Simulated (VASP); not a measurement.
# AlCo (rocksalt type) (Fm-3m) in VASP: notebook

The runs below take AlCo (rocksalt type) through single point, relaxation of cell and atoms, with PBE.

All numbers are computed with VASP 6.6.1; they aren't measurements. Logs are shortened: lines on timing, memory, paths and dates and some standing lists are left out, and cuts for length are marked.

**1. The cell of the first run**

Symmetry: Fm-3m, No. 225, cubic system. The conventional cell has a = 4.788 Å, b = 4.788 Å, c = 4.788 Å, α = 90.00°, β = 90.00°, γ = 90.00°. Co (site symmetry m-3m) has 6 Al at 2.39 Å within 3.2 Å. Al (site symmetry m-3m) has 6 Co at 2.39 Å within 3.2 Å.

**2. Single point, PBE**

INCAR reads:

```
SYSTEM = AlCo
PREC = Accurate
ENCUT = 600
EDIFF = 1E-6
ISMEAR = -1
SIGMA = 0.05
LREAL = .FALSE.
LASPH = .TRUE.
NELM = 120
ALGO = Normal
ISIF = 2
LWAVE = .FALSE.
LCHARG = .FALSE.
GGA = PE
NBANDS = 13
GGA_COMPAT = .FALSE.
```

KPOINTS reads:

```
regular mesh
0
G
  14 14 14
  0 0 0
```

POSCAR reads:

```
AlCo
1.0
    0.0000000000      2.3940657330      2.3940657330
    2.3940657330      0.0000000000      2.3940657330
    2.3940657330      2.3940657330      0.0000000000
Co Al
1 1
Direct
    0.0000000000      0.0000000000      0.0000000000
    0.5000000000      0.5000000000      0.5000000000
```

Potentials or basis: VASP PAW PBE potentials, release 64 (Co, Al).

The run is started by

```
> cat potpaw_PBE.64/Co/POTCAR potpaw_PBE.64/Al/POTCAR > POTCAR
> mpirun -np 1 vasp_std > vasp.out
```

OUTCAR:

```text
SYSTEM = AlCo
   PREC = Accurate
   ENCUT = 600
   EDIFF = 1E-6
   ISMEAR = -1
   LREAL = .FALSE.
   LASPH = .TRUE.
   NELM = 120
   ISIF = 2
   GGA = PE

 ion  position               nearest neighbor table
   1  0.000  0.000  0.000-   2 2.39   2 2.39   2 2.39   2 2.39   2 2.39   2 2.39
   2  0.500  0.500  0.500-   1 2.39   1 2.39   1 2.39   1 2.39   1 2.39   1 2.39

  LATTYP: Found a face centered cubic cell.
 ALAT       =     4.7881314660

  Lattice vectors:

 A1 = (   0.0000000000,   2.3940657330,   2.3940657330)
 A2 = (   2.3940657330,   0.0000000000,   2.3940657330)
 A3 = (   2.3940657330,   2.3940657330,   0.0000000000)

Analysis of symmetry for initial positions (statically):
=====================================================================
 Subroutine PRICEL returns:
 Original cell was already a primitive cell.

 Routine SETGRP: Setting up the symmetry group for a
 face centered cubic supercell.

 Subroutine GETGRP returns: Found 48 space group operations
 (whereof 48 operations were pure point group operations)
 out of a pool of 48 trial point group operations.

The static configuration has the point symmetry O_h .

Analysis of symmetry for dynamics (positions and initial velocities):
=====================================================================
 Subroutine PRICEL returns:
 Original cell was already a primitive cell.

 Routine SETGRP: Setting up the symmetry group for a
 face centered cubic supercell.

 Subroutine GETGRP returns: Found 48 space group operations
 (whereof 48 operations were pure point group operations)
 out of a pool of 48 trial point group operations.

The dynamic configuration has the point symmetry O_h .

 Subroutine INISYM returns: Found 48 space group operations
 (whereof 48 operations are pure point group operations),
 and found     1 'primitive' translations

----------------------------------------------------------------------------------------

                                     Primitive cell

  volume of cell :      27.4434

  direct lattice vectors                    reciprocal lattice vectors
     0.000000000  2.394065733  2.394065733    -0.208849738  0.208849738  0.208849738
     2.394065733  0.000000000  2.394065733     0.208849738 -0.208849738  0.208849738
     2.394065733  2.394065733  0.000000000     0.208849738  0.208849738 -0.208849738

  length of vectors
     3.385720229  3.385720229  3.385720229     0.361738357  0.361738357  0.361738357

  position of ions in fractional coordinates (direct lattice)
     0.000000000  0.000000000  0.000000000
     0.500000000  0.500000000  0.500000000

  ion indices of the primitive-cell ions
   primitive index   ion index
                 1           1
                 2           2

----------------------------------------------------------------------------------------

 KPOINTS: regular mesh

Automatic generation of k-mesh.
 Grid dimensions read from file:
 generate k-points for:   14   14   14

 Generating k-lattice:

  Cartesian coordinates                     Fractional coordinates (reciprocal lattice)
    -0.014917838  0.014917838  0.014917838     0.071428571  0.000000000  0.000000000
     0.014917838 -0.014917838  0.014917838     0.000000000  0.071428571  0.000000000
     0.014917838  0.014917838 -0.014917838     0.000000000  0.000000000  0.071428571

  Length of vectors
     0.025838454  0.025838454  0.025838454

  Shift w.r.t. Gamma in fractional coordinates (k-lattice)
     0.000000000  0.000000000  0.000000000

 Subroutine IBZKPT returns following result:
 ===========================================

 Found    104 irreducible k-points:

 Following reciprocal coordinates:
            Coordinates               Weight
  0.000000  0.000000  0.000000      1.000000
  0.071429  0.000000  0.000000      8.000000
  0.142857  0.000000  0.000000      8.000000
  0.214286  0.000000  0.000000      8.000000
  0.285714  0.000000  0.000000      8.000000
  0.357143  0.000000  0.000000      8.000000
[... 16 lines left out ...]
  0.214286  0.142857  0.000000     24.000000
  0.285714  0.142857  0.000000     24.000000
 [... further k-points ...]
   k-points           NKPTS =    104   k-points in BZ     NKDIM =    104   number of bands    NBANDS=     13
   number of dos      NEDOS =    301   number of ions     NIONS =      2
   total plane-waves  NPLWV =  21952
   dimension x,y,z NGX =    28 NGY =   28 NGZ =   28
   dimension x,y,z NGXF=    56 NGYF=   56 NGZF=   56
   ions per type =               1   1
   NGX,Y,Z   is equivalent  to a cutoff of  13.75, 13.75, 13.75 a.u.
   NGXF,Y,Z  is equivalent  to a cutoff of  27.50, 27.50, 27.50 a.u.
 SYSTEM =  AlCo
   PREC   = accura    normal or accurate (medium, high low for compatibility)
   ISTART =      0    job   : 0-new  1-cont  2-samecut
   ICHARG =      2    charge: 1-file 2-atom 10-const
   ISPIN  =      1    spin polarized calculation?
   LNONCOLLINEAR =      F non collinear calculations
   LSORBIT =      F    spin-orbit coupling
   LASPH  =      T    aspherical Exc in radial PAW
   ENCUT  =  600.0 eV  44.10 Ry    6.64 a.u.   6.76  6.76  6.76*2*pi/ulx,y,z
   NELM   =    120;   NELMIN=  2; NELMDL= -5     # of ELM steps
   EDIFF  = 0.1E-05   stopping-criterion for ELM
   LREAL  =      F    real-space projection
   EDIFFG = 0.1E-04   stopping-criterion for IOM
   NSW    =      0    number of steps for IOM
   IBRION =     -1    ionic relax: 0-MD 1-quasi-New 2-CG
   NFREE  =      0    steps in history (QN), initial steepest desc. (CG)
   ISIF   =      2    stress and relaxation
   ISYM   =      2    0-nonsym 1-usesym 2-fastsym
   POTIM  = 0.5000    time-step for ionic-motion
   TEBEG  =    0.0;   TEEND  =   0.0 temperature during run
   PSTRESS=    0.0 pullay stress
   NELECT =      12.0000    total number of electrons
   NUPDOWN=      -1.0000    fix difference up-down
   EMIN   =  10.00;   EMAX   =-10.00  energy-range for DOS
   EFERMI =   0.00;   METHOD = LEGACY
   ISMEAR =    -1;   SIGMA  =   0.05  broadening in eV -4-tet -1-fermi 0-gaus
   EFERMI_NEDOS =   21; number of points for ismear=-14 and -15
   IALGO  =     38    algorithm
   IMIX   =      4    mixing-type and parameters
     AMIX     =   0.40;   BMIX     =  1.00
     AMIX_MAG =   1.60;   BMIX_MAG =  1.00
  volume/ion in A,a.u.               =      13.72        92.60
  Fermi-wavevector in a.u.,A,eV,Ry     =   1.242575  2.348126 21.007285  1.543992
  Thomas-Fermi vector in A             =   2.376923
   LORBIT       =      0    0 simple, 1 ext, 2 COOP (PROOUT), +10 PAW based schemes
   GGA     = PE    functional components
   LHFCALC =     F    Hartree Fock is set to
   AEXX    =    0.0000 exact exchange contribution
   IVDW    =     0    specifies the selected vdW correction
   LEPSILON=     F    determine dielectric tensor
   LRPA    =     F    only Hartree local field effects (RPA)
 non-spin polarized calculation
  energy-cutoff  :      600.00
  volume of cell :       27.44
 maximum number of plane-waves:       941
   NGX = 13   NGY = 13   NGZ = 13

 number of electron      12.0000004 magnetization

 Free energy of the ion-electron system (eV)
  ---------------------------------------------------
  ext. energy  EPLUGINS =         0.00000000
  ---------------------------------------------------
  free energy    TOTEN  =       -10.33793480 eV

  energy without entropy =      -10.32534231  energy(sigma->0) =      -10.33163855

 E-fermi :   8.3019     XC(G=0): -11.3785

 val. band max:        8.2938122638   @ k =  -0.4286   0.3571   0.0000
 cond. band min:       8.3019429216   @ k =  -0.3571   0.2857   0.1429
 fundamental gap:      0.0081306578
 Fermi energy:         8.3018539638

 k-point     1 :       0.0000    0.0000    0.0000
  band No.  band energies     occupation
      1      -1.4502      2.00000
      2       6.8955      2.00000
      3       6.8955      2.00000
      4       6.8955      2.00000
      5       7.0381      2.00000
      6       7.0381      2.00000
      7      15.5860      0.00000
      8      15.5860      0.00000
      9      15.5860      0.00000
     10      19.4840      0.00000
     11      19.4840      0.00000
     12      19.4840      0.00000
     13      20.0594      0.00000

 k-point     2 :       0.0714    0.0000    0.0000
  band No.  band energies     occupation
      1      -1.3478      2.00000
      2       6.8466      2.00000
      3       6.9110      2.00000
      4       6.9110      2.00000
      5       7.0255      2.00000
      6       7.0255      2.00000
      7      14.8904      0.00000
      8      15.5644      0.00000
      9      15.5644      0.00000
     10      18.8478      0.00000
     11      19.6358      0.00000
     12      19.6358      0.00000
     13      21.2744      0.00000

 k-point     3 :       0.1429    0.0000    0.0000
  band No.  band energies     occupation
      1      -1.0421      2.00000
      2       6.6967      2.00000
      3       6.8686      2.00000
      4       6.8686      2.00000
      5       7.0805      2.00000
      6       7.0805      2.00000
      7      13.3798      0.00000
      8      15.5153      0.00000
      9      15.5153      0.00000
     10      18.4325      0.00000
     11      19.9234      0.00000
     12      19.9234      0.00000
     13      21.5564      0.00000

 k-point     4 :       0.2143    0.0000    0.0000
  band No.  band energies     occupation
      1      -0.5382      2.00000
      2       6.4270      2.00000
      3       6.7502      2.00000
      4       6.7502      2.00000
      5       7.2287      2.00000
      6       7.2287      2.00000
      7      11.7374      0.00000
      8      15.4690      0.00000
      9      15.4690      0.00000
     10      18.1085      0.00000
     11      19.4928      0.00000
     12      19.4928      0.00000
     13      21.5618      0.00000

 k-point     5 :       0.2857    0.0000    0.0000
  band No.  band energies     occupation
      1       0.1547      2.00000
      2       5.9809      2.00000
      3       6.6167      2.00000
      4       6.6167      2.00000
      5       7.4124      2.00000
      6       7.4124      2.00000
      7      10.2855      0.00000
      8      15.4477      0.00000
      9      15.4477      0.00000
     10      17.7890      0.00000
     11      18.5724      0.00000
     12      18.5724      0.00000
     13      22.3370      0.00000
[... 257 lines left out ...]
 k-point    22 :       0.1429    0.1429    0.0000
  band No.  band energies     occupation
      1      -0.9084      2.00000
      2       6.6942      2.00000
      3       6.7576      2.00000
      4       6.9997      2.00000
      5       6.9997      2.00000
      6       7.1094      2.00000
      7      14.1937      0.00000
      8      14.1937      0.00000
      9      15.2912      0.00000
     10      17.3886      0.00000
     11      18.6336      0.00000
     12      20.9542      0.00000
     13      20.9542      0.00000

 k-point    23 :       0.2143    0.1429    0.0000
  band No.  band energies     occupation
      1      -0.5412      2.00000
      2       6.5477      2.00000
      3       6.6056      2.00000
      4       6.9727      2.00000
      5       7.0940      2.00000
      6       7.2225      2.00000
      7      12.9702      0.00000
      8      13.7471      0.00000
      9      15.5715      0.00000
     10      17.2261      0.00000
     11      17.3864      0.00000
     12      21.2196      0.00000
     13      21.4087      0.00000

 k-point    24 :       0.2857    0.1429    0.0000
  band No.  band energies     occupation
      1       0.0183      2.00000
      2       6.2640      2.00000
      3       6.4644      2.00000
      4       6.8661      2.00000
      5       7.2480      2.00000
      6       7.4083      2.00000
      7      11.3929      0.00000
      8      13.4601      0.00000
      9      15.7662      0.00000
     10      16.0375      0.00000
     11      18.0355      0.00000
     12      21.1751      0.00000
     13      21.2376      0.00000

 [... further k-points ...]

------------------------ aborting loop because EDIFF is reached ----------------------------------------

  FORCE on cell =-STRESS in cart. coord.  units (eV):
  Direction    XX          YY          ZZ          XY          YZ          ZX
  --------------------------------------------------------------------------------------
  -------------------------------------------------------------------------------------
  Total       -0.0118979     -0.0118979     -0.0118979     -0.0000000     -0.0000000      0.0000000
  in kB       -0.6946105     -0.6946105     -0.6946105     -0.0000000     -0.0000000      0.0000000
  external PRESSURE =      -0.6946105 kB  Pullay stress =       0.0000000 kB

 VOLUME and BASIS-vectors are now :
 -----------------------------------------------------------------------------
  energy-cutoff  :      600.00
  volume of cell :       27.44
      direct lattice vectors                 reciprocal lattice vectors
     0.000000000  2.394065733  2.394065733    -0.208849738  0.208849738  0.208849738
     2.394065733  0.000000000  2.394065733     0.208849738 -0.208849738  0.208849738
     2.394065733  2.394065733  0.000000000     0.208849738  0.208849738 -0.208849738

 POSITION                                       TOTAL-FORCE (eV/Angst)
 -----------------------------------------------------------------------------------
      0.00000      0.00000      0.00000         0.000000      0.000000     -0.000000
      2.39407      2.39407      2.39407         0.000000      0.000000      0.000000
 -----------------------------------------------------------------------------------
    total drift:                               -0.000000     -0.000000      0.000000

  FREE ENERGIE OF THE ION-ELECTRON SYSTEM (eV)
  ---------------------------------------------------
  free  energy   TOTEN  =       -10.3379347981 eV

  energy  without entropy=      -10.3253423085  energy(sigma->0) =      -10.33163855
```

Run time: 45 s. Hardware: 1 thread of Intel Xeon 8481C, shared host; peak memory 0.19 GiB.

Results:

```
Free energy            : -10.3379 eV
Pressure               : -0.1 GPa
Band gap on the k mesh : zero (bands 6 and 7 overlap by 0.18 eV)
```

Caveat: the run has no spin polarisation. Spin polarisation is off, so any magnetic state and its effect on volume and gap are missing.

[end of part 1 of 2]

The gap in the log of VASP goes by the Fermi energy; the results here count the filled bands.